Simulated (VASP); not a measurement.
# In3GaP4 (P-43m) in VASP: a series of runs, part 2 of 2

VASP 6.6.1.

**3. Single point, PBE**

File INCAR:

```
SYSTEM = In3GaP4
ALGO     = Normal         ! electronic algorithm
EDIFF    = 1E-6           ! SCF threshold, eV
ENCUT    = 520            ! plane-wave cutoff, eV
GGA      = PE             ! functional
ISIF     = 2              ! what is computed and relaxed
ISMEAR   = 0              ! smearing method
LASPH    = .TRUE.         ! aspherical terms in the spheres
LCHARG   = .FALSE.        ! write CHGCAR
LREAL    = .FALSE.        ! projectors in reciprocal space
LWAVE    = .FALSE.        ! write WAVECAR
NBANDS   = 46             ! bands
NELM     = 100            ! most SCF steps
PREC     = Accurate       ! precision mode
SIGMA    = 0.02           ! smearing width, eV
```

File KPOINTS:

```
k-points
0
G
  6 6 6
  0 0 0
```

File POSCAR:

```
In3GaP4
1.0
    5.8461725000      0.0000000000      0.0000000000
    0.0000000000      5.8461725000      0.0000000000
    0.0000000000      0.0000000000      5.8461725000
In Ga P
3 1 4
Direct
    0.5000000000      0.0000000000      0.5000000000
    0.5000000000      0.5000000000      0.0000000000
    0.0000000000      0.5000000000      0.5000000000
    0.0000000000      0.0000000000      0.0000000000
    0.2390280000      0.7609720000      0.7609720000
    0.2390280000      0.2390280000      0.2390280000
    0.7609720000      0.7609720000      0.2390280000
    0.7609720000      0.2390280000      0.7609720000
```

Potentials or basis: VASP PAW PBE potentials, release 64 (In_d, Ga_d, P).

The run is started by

```console
$ cat potpaw_PBE.64/In_d/POTCAR potpaw_PBE.64/Ga_d/POTCAR potpaw_PBE.64/P/POTCAR > POTCAR
$ mpirun -np 1 vasp_std > vasp.out
```

OUTCAR:

```text
SYSTEM = In3GaP4
   EDIFF = 1E-6
   ENCUT = 520
   GGA = PE
   ISIF = 2
   ISMEAR = 0
   LASPH = .TRUE.
   LREAL = .FALSE.
   NELM = 100
   PREC = Accurate

 ion  position               nearest neighbor table
   1  0.500  0.000  0.500-   5 2.57   6 2.57   7 2.57   8 2.57
   2  0.500  0.500  0.000-   5 2.57   6 2.57   7 2.57   8 2.57
   3  0.000  0.500  0.500-   5 2.57   6 2.57   7 2.57   8 2.57
   4  0.000  0.000  0.000-   5 2.42   6 2.42   7 2.42   8 2.42
   5  0.239  0.761  0.761-   4 2.42   2 2.57   3 2.57   1 2.57
   6  0.239  0.239  0.239-   4 2.42   2 2.57   3 2.57   1 2.57
   7  0.761  0.761  0.239-   4 2.42   2 2.57   3 2.57   1 2.57
[... 1186 lines left out ...]
  Total       -0.0594894     -0.0594894     -0.0594894     -0.0000000     -0.0000000      0.0000000
  in kB       -0.4770185     -0.4770185     -0.4770185     -0.0000000     -0.0000000      0.0000000
  external PRESSURE =      -0.4770185 kB  Pullay stress =       0.0000000 kB

 VOLUME and BASIS-vectors are now :
 -----------------------------------------------------------------------------
  energy-cutoff  :      520.00
  volume of cell :      199.81
      direct lattice vectors                 reciprocal lattice vectors
     5.846172500  0.000000000  0.000000000     0.171052086  0.000000000  0.000000000
     0.000000000  5.846172500  0.000000000     0.000000000  0.171052086  0.000000000
     0.000000000  0.000000000  5.846172500     0.000000000  0.000000000  0.171052086

 POSITION                                       TOTAL-FORCE (eV/Angst)
 -----------------------------------------------------------------------------------
      2.92309      0.00000      2.92309         0.000000     -0.000000      0.000000
      2.92309      2.92309      0.00000         0.000000     -0.000000      0.000000
      0.00000      2.92309      2.92309         0.000000     -0.000000      0.000000
      0.00000      0.00000      0.00000         0.000000     -0.000000      0.000000
      1.39740      4.44877      4.44877         0.010786     -0.010786     -0.010786
      1.39740      1.39740      1.39740         0.010786      0.010786      0.010786
      4.44877      4.44877      1.39740        -0.010786     -0.010786      0.010786
      4.44877      1.39740      4.44877        -0.010786      0.010786     -0.010786
 -----------------------------------------------------------------------------------
    total drift:                               -0.000000     -0.000000     -0.000000

  FREE ENERGIE OF THE ION-ELECTRON SYSTEM (eV)
  ---------------------------------------------------
  free  energy   TOTEN  =       -34.2194733160 eV

  energy  without entropy=      -34.2194733160  energy(sigma->0) =      -34.21947332
```

OSZICAR:

```text
N       E                     dE             d eps       ncg     rms          rms(c)
DAV:   1     0.691514655003E+03    0.69151E+03   -0.32489E+04  1908   0.191E+03
DAV:   2     0.723178382399E+02   -0.61920E+03   -0.60058E+03  1872   0.506E+02
DAV:   3    -0.286710986837E+02   -0.10099E+03   -0.97987E+02  2128   0.198E+02
DAV:   4    -0.354716995332E+02   -0.68006E+01   -0.67574E+01  2336   0.489E+01
DAV:   5    -0.357006646556E+02   -0.22897E+00   -0.22882E+00  2708   0.952E+00    0.108E+01
DAV:   6    -0.342897289626E+02    0.14109E+01   -0.28893E+00  2600   0.166E+01    0.611E+00
DAV:   7    -0.342207066840E+02    0.69022E-01   -0.12080E+00  2712   0.456E+00    0.231E+00
DAV:   8    -0.342188324168E+02    0.18743E-02   -0.15841E-01  2508   0.351E+00    0.964E-01
DAV:   9    -0.342202600182E+02   -0.14276E-02   -0.39111E-02  2418   0.230E+00    0.345E-01
DAV:  10    -0.342191282285E+02    0.11318E-02   -0.80968E-03  2524   0.949E-01    0.160E-01
DAV:  11    -0.342194553730E+02   -0.32714E-03   -0.15494E-03  2440   0.195E-01    0.108E-01
DAV:  12    -0.342194377397E+02    0.17633E-04   -0.23332E-04  2480   0.115E-01    0.865E-02
DAV:  13    -0.342194886243E+02   -0.50885E-04   -0.14143E-04  2002   0.510E-02    0.757E-02
DAV:  14    -0.342194727085E+02    0.15916E-04   -0.50381E-05  2150   0.330E-02    0.952E-03
DAV:  15    -0.342194733160E+02   -0.60750E-06   -0.52457E-06  1748   0.114E-02
   1 F= -.34219473E+02 E0= -.34219473E+02  d E =-.269007E-11
```

Wall time 3.8 min (1 thread of AMD EPYC 9755, shared host); peak memory 0.39 GiB.

Results:

```
Free energy            : -34.2195 eV
Pressure               : 0.0 GPa
Largest force          : 0.019 eV/Å
Band gap on the k mesh : 0.61 eV
```

Forces in eV/Å, atoms in the order of the input:
```
In   0.000  0.000  0.000
In   0.000  0.000  0.000
In   0.000  0.000  0.000
Ga   0.000  0.000  0.000
P    0.011 -0.011 -0.011
P    0.011  0.011  0.011
P   -0.011 -0.011  0.011
P   -0.011  0.011 -0.011
```

Levels at points of the mesh, in eV from the valence-band top:
| k point | band 32 | band 33 | band 34 | band 35 | band 36 | band 37 | band 38 | band 39 | band 40 | band 41 |
| --- | --- | --- | --- | --- | --- | --- | --- | --- | --- | --- |
| (0.00, 0.00, 0.00) | -2.14 | -2.14 | 0.00 | 0.00 | 0.00 | 0.61 | 1.84 | 1.84 | 1.84 | 2.08 |
| (0.50, 0.00, 0.00) | -2.80 | -1.50 | -1.50 | -1.18 | -1.18 | 2.40 | 2.42 | 3.07 | 3.25 | 4.31 |
| (0.50, 0.50, 0.00) | -2.64 | -1.12 | -1.12 | -1.00 | -0.68 | 2.65 | 2.67 | 3.20 | 3.20 | 4.92 |
| (0.50, 0.50, 0.50) | -0.83 | -0.83 | -0.83 | -0.71 | -0.71 | 1.04 | 1.52 | 1.52 | 1.52 | 4.61 |

Caveat: semilocal functionals underestimate gaps, and a narrow one can read as zero; spin-orbit coupling is left out, which moves the levels of the heavy elements. A k mesh can miss the band edges.

**4. Single point, PBE**

File INCAR:

```
  PREC = Accurate
  ENCUT = 520
  EDIFF = 1E-6
  ISMEAR = 0
  SIGMA = 0.02
  LREAL = False
  LASPH = True
  NELM = 80
  ALGO = Normal
  ISIF = 2
  LWAVE = False
  LCHARG = False
  GGA = PE
  NBANDS = 46
```

File KPOINTS:

```
regular mesh
0
Gamma
  6 6 6
```

POSCAR is that of step 3.

The run is started by

```console
$ cat potpaw_PBE.64/In_d/POTCAR potpaw_PBE.64/Ga_d/POTCAR potpaw_PBE.64/P/POTCAR > POTCAR
$ mpirun -np 1 vasp_std > vasp.out
```

Run time: 5 min. Hardware: 1 thread of AMD EPYC 9755, shared host; peak memory 0.39 GiB.

The run converged. Its results:

* Free energy: -34.2195 eV
* Pressure: 0.0 GPa
* Largest force: 0.019 eV/Å
* Band gap on the k mesh: 0.61 eV

Forces in eV/Å, atoms in the order of the input:
```
In   0.000  0.000  0.000
In   0.000  0.000  0.000
In   0.000  0.000  0.000
Ga   0.000  0.000  0.000
P    0.011 -0.011 -0.011
P    0.011  0.011  0.011
P   -0.011 -0.011  0.011
P   -0.011  0.011 -0.011
```

Levels at points of the mesh, in eV from the valence-band top:
| k point | band 33 | band 34 | band 35 | band 36 | band 37 | band 38 | band 39 | band 40 |
| --- | --- | --- | --- | --- | --- | --- | --- | --- |
| (0.00, 0.00, 0.00) | -2.14 | 0.00 | 0.00 | 0.00 | 0.61 | 1.84 | 1.84 | 1.84 |
| (0.50, 0.00, 0.00) | -1.50 | -1.50 | -1.18 | -1.18 | 2.40 | 2.42 | 3.07 | 3.25 |
| (0.50, 0.50, 0.00) | -1.12 | -1.12 | -1.00 | -0.68 | 2.65 | 2.67 | 3.20 | 3.20 |
| (0.50, 0.50, 0.50) | -0.83 | -0.83 | -0.71 | -0.71 | 1.04 | 1.52 | 1.52 | 1.52 |

Caveat: semilocal functionals underestimate gaps, and a narrow one can read as zero; spin-orbit coupling is left out, which moves the levels of the heavy elements. A k mesh can miss the band edges.
